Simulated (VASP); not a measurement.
Set up this calculation in VASP 6.6.1, as the native input.

| Item | Value |
| --- | --- |
| Task | single point |
| Functional | PBEsol |
| Dispersion | D3(BJ) |
| Potentials or basis | VASP PAW PBE potentials, release 64 (In_d, Sb) |
| Cutoff | 500 eV |
| k mesh | 8 × 6 × 6 |
| Occupations | gaussian, width 0.15 eV |
| Spin | no spin polarisation |
| Dipole correction | no |
| Further INCAR settings | ALGO = Normal; EDIFF = 1e-06; NBANDS = 38 |

The structure of InSb3 lies in POSCAR:

```
InSb3
1.0
   -4.6518153976      0.0000000000      0.0000000000
    0.0000000000      4.6518153976      4.6518153976
    0.0000000000      4.6518153976     -4.6518153976
In Sb
2 6
Direct
    0.0000000000     -0.0166466692      0.0166466692
    0.0000000000      0.5166466692      0.4833533308
    0.5000000000      0.2689495912      0.7689495912
    0.5000000000      0.7310504088      0.2310504088
    0.0000000000      0.4828024130     -0.0171975870
    0.0000000000      0.0171975870      0.5171975870
    0.5000000000      0.2310504088      0.2689495912
    0.5000000000      0.7689495912      0.7310504088
```

This cell differs from its parent crystal: atoms displaced along several vibrational modes.

These files were run (other wordings do the same):

INCAR

```
  ALGO = Normal
  EDIFF = 1E-6
  ENCUT = 500
  GGA = PS
  GGA_COMPAT = False
  ISIF = 2
  ISMEAR = 0
  IVDW = 12
  LASPH = True
  LCHARG = False
  LREAL = False
  LWAVE = False
  NBANDS = 38
  NELM = 120
  PREC = Accurate
  SIGMA = 0.15
```

KPOINTS

```
k-points
0
Gamma
  8 6 6
```

Potentials or basis: VASP PAW PBE potentials, release 64 (In_d, Sb).

Run with:

```bash
$ cat potpaw_PBE.64/In_d/POTCAR potpaw_PBE.64/Sb/POTCAR > POTCAR
$ mpirun -np 1 vasp_std > vasp.out
```

Results of the run:

```yaml
Pressure: 0.1 GPa
Largest_force: 0.146 eV/Å
Band_gap_on_the_k_mesh: zero (bands 28 and 29 overlap by 1.94 eV)
Dispersion_energy_per_atom: -0.498 eV
```

Caveat: the cell differs from its parent crystal (atoms displaced along several vibrational modes); the PAW data sets were made with another functional, which shifts forces and pressure a little; spin-orbit coupling is left out, which moves the levels of the heavy elements.

Run time: 5.8 min on 1 thread of Oxide Virtual Turin-like Processor, with other jobs on the host, peak memory 0.49 GiB.
